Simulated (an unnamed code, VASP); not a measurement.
## Two plane-wave programs on ZnSe

INCAR

```
PREC = Accurate ; ENCUT = 520
EDIFF = 1E-7 ; ISMEAR = 0
SIGMA = 0.02 ; LREAL = F
LASPH = T ; NELM = 100
ALGO = Normal ; ISIF = 2
LWAVE = F ; LCHARG = F
GGA = PS ; NBANDS = 16
```

Contents of KPOINTS:

```
Automatic mesh
0
Gamma
  8 8 8
```

The input POSCAR:

```
ZnSe
1.0
   -0.1133520000      2.9571836520      2.9571836520
    2.8438316520      0.0000000000      2.8438316520
    2.8438316520      2.8438316520      0.0000000000
Zn Se
1 1
Direct
   -0.0091681707      0.0030560569      0.0030560569
    0.7591681707      0.7469439431      0.7469439431
```

Input for the unnamed code:

```yaml
crystal:
  lattice:
    - [-0.113352, 2.957183652, 2.957183652]
    - [2.843831652, 0.0, 2.843831652]
    - [2.843831652, 2.843831652, 0.0]
  atoms:
    - { symbol: Zn, position: [-0.0091681707, 0.0030560569, 0.0030560569] }
    - { symbol: Se, position: [0.7591681707, 0.7469439431, 0.7469439431] }
basis:
  ecutwfc: 420
kpoints:
  mp_grid: { grid: [8, 8, 8] }
hamiltonian:
  xc: pbesol
scf:
  occupations: { method: gaussian, width: 0.02 }
output:
  forces: true
  stress: true
  eigenvalues: true
```

Alike in both runs: task single point; functional PBEsol; k mesh 8 × 8 × 8; occupations gaussian, width 0.02 eV; no spin polarisation.

|  | VASP | unnamed code |
| --- | --- | --- |
| version | VASP 6.6.1 | unnamed code |
| potentials or method | VASP PAW PBE potentials, release 64 (Zn, Se), cutoff 520 eV | scalar-relativistic, plane waves, PAW |
| valence electrons in the cell | 18 | 28 |

|  | VASP | unnamed code | unnamed code less VASP |
| --- | --- | --- | --- |
| gap on the k mesh at the Fermi level (eV) | 0.93 | 0.93 | 0.000 |
| least direct gap on the mesh (eV) | 0.93 | 0.93 | 0.000 |
| pressure (GPa) | -3.7 | -3.9 | -0.19 |
| traceless stress, the component that is largest in VASP (GPa) | 1.63 | 1.60 | -0.037 |
| rms of the force components (eV/Å) | 0.177 | 0.171 | -0.0063 |

VASP's potentials were made for PBE, not for PBEsol. Atom by atom the forces differ by 0.006 eV/Å (rms over components). With one functional, cell and mesh, what is left measures potentials, basis and numerics. VASP's potentials hold 18 valence electrons a cell and the unnamed code's 28, so a difference there can come from the potentials and not from the codes.

Run times:

- unnamed code: 6 s of wall time on 1 thread (processor not recorded), started by `dft run input.yaml --threads 1 --pin off --max-ram 1331MiB --backend cpu --events-out ev --progress --plain --runs-dir out`.

Each time is that of a single run on a host shared with other jobs, which can slow it. A time includes anything else that the run computed. The unnamed code was a development build. These times show the scale of the cost.
